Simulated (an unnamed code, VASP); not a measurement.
One calculation of Zr, two programs

File INCAR:

```
ALGO     = Normal         # electronic algorithm
EDIFF    = 1E-6           # SCF threshold, eV
ENCUT    = 520            # plane-wave cutoff, eV
GGA      = PE             # functional
ISIF     = 2              # what is computed and relaxed
ISMEAR   = -1             # smearing method
ISPIN    = 2              # spin polarisation
LASPH    = T              # aspherical terms in the spheres
LCHARG   = F              # write CHGCAR
LMAXMIX  = 4              # l up to which the mixer works
LORBIT   = 11             # projections on sites
LREAL    = F              # projectors in reciprocal space
LWAVE    = F              # write WAVECAR
MAGMOM   = 1 1            # initial moments
NBANDS   = 23             # bands
NELM     = 150            # most SCF steps
PREC     = Accurate       # precision mode
SIGMA    = 0.05           # smearing width, eV
```

KPOINTS

```
k-points
0
Gamma
  18 18 10
```

The input POSCAR:

```
Zr
1.0
    3.2340547919      0.0000000000      0.0000000000
   -1.6170273959      2.8007736070      0.0000000000
    0.0000000000      0.0000000000      5.1622106425
Zr
2
Direct
    0.3333333333      0.6666666667      0.2500000000
    0.6666666667      0.3333333333      0.7500000000
```

Input for the unnamed code:

```yaml
crystal:
  lattice:
    - [3.2340547921, 0.0, 0.0]
    - [-1.617027396, 2.8007736072, 0.0]
    - [0.0, 0.0, 5.1622106426]
  atoms:
    - { symbol: Zr, position: [0.3333333333, 0.6666666667, 0.25], spin: 1.0 }
    - { symbol: Zr, position: [0.6666666667, 0.3333333333, 0.75], spin: 1.0 }
hamiltonian:
  xc: pbe
  pseudopotentials:
    kind: paw
    paw:
      Zr: "pseudopotentials/Zr.paw"
basis:
  ecutwfc: 420
  fft_grid_basis: typed
kpoints:
  mp_grid: { grid: [18, 18, 10], shift: [0, 0, 0] }
magnetization:
  spin_polarized: true
scf:
  occupations: { method: fermi_dirac, width: 0.05 }
output:
  stress: true
```

Alike in both runs: task single point; functional PBE; k mesh 18 × 18 × 10; occupations fermi-dirac, width 0.05 eV; collinear spin.

|  | VASP | unnamed code |
| --- | --- | --- |
| version | VASP 6.6.1 | unnamed code |
| potentials or method | VASP PAW PBE potentials, release 64 (Zr_sv) | plane waves (420 eV) with PAW, scalar-relativistic |
| plane-wave cutoff (eV) | 520 | 420 |
| valence electrons in the cell | 24 | 24 |

```csv
,VASP,unnamed code,unnamed code less VASP
pressure (GPa),0.1,0.1,0.00
"traceless stress, the component that is largest in VASP (GPa)",0.13,0.13,+0.002
net moment per atom (μB),0.00,0.00,0.000
```

The unnamed code's warnings: seeded moment not kept.
